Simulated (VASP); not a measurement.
# MgS: single point with PBEsol

The system is MgS.

```xyz
4
Lattice="3.9613 0.0351 0.0218 -1.9502 3.5316 0.0109 0.0348 0.0401 6.5095" Properties=species:S:1:pos:R:3 pbc="T T T"
Mg    1.7587    1.3955    3.3731
Mg   -0.1541    2.2967    6.3286
S     0.0986    2.5142    2.4647
S     2.1177    1.1939    5.8050
```

| Item | Value |
| --- | --- |
| Program | VASP 6.6.1 |
| Task | single point |
| Functional | PBEsol |
| Potentials or basis | VASP PAW PBE potentials, release 64 (Mg, S) |
| Cutoff | 600 eV |
| k mesh | 3 × 3 × 2 |
| Occupations | gaussian, width 0.01 eV |
| Spin | no spin polarisation |

```yaml
Pressure: 2.8 GPa
Largest_force: 3.849 eV/Å
Band_gap_on_the_k_mesh: 2.54 eV
```

Forces on the atoms (eV/Å):
```
Mg   2.034 -1.117 -0.089
Mg   3.007  1.794  1.598
S   -2.015  0.964 -0.526
S   -3.026 -1.640 -0.983
```

Stress tensor (GPa, compression positive):
```
 8.44  1.90  4.72
 1.90  2.05 -0.28
 4.72 -0.28 -2.10
```

Levels at points of the mesh, in eV from the valence-band top:
| k point | band 6 | band 7 | band 8 | band 9 | band 10 | band 11 |
| --- | --- | --- | --- | --- | --- | --- |
| (0.00, 0.00, 0.00) | -0.56 | -0.33 | 0.00 | 2.54 | 4.09 | 6.40 |
| (0.00, 0.00, 0.50) | -1.07 | -0.51 | -0.06 | 3.87 | 4.52 | 6.29 |

Wall time 19 s on 1 thread of Intel Xeon 8481C, on a shared host, peak memory 0.23 GiB.

Caveat: the k points lie up to 0.60 Å⁻¹ apart; the PAW data sets were made with another functional, which shifts forces and pressure a little.
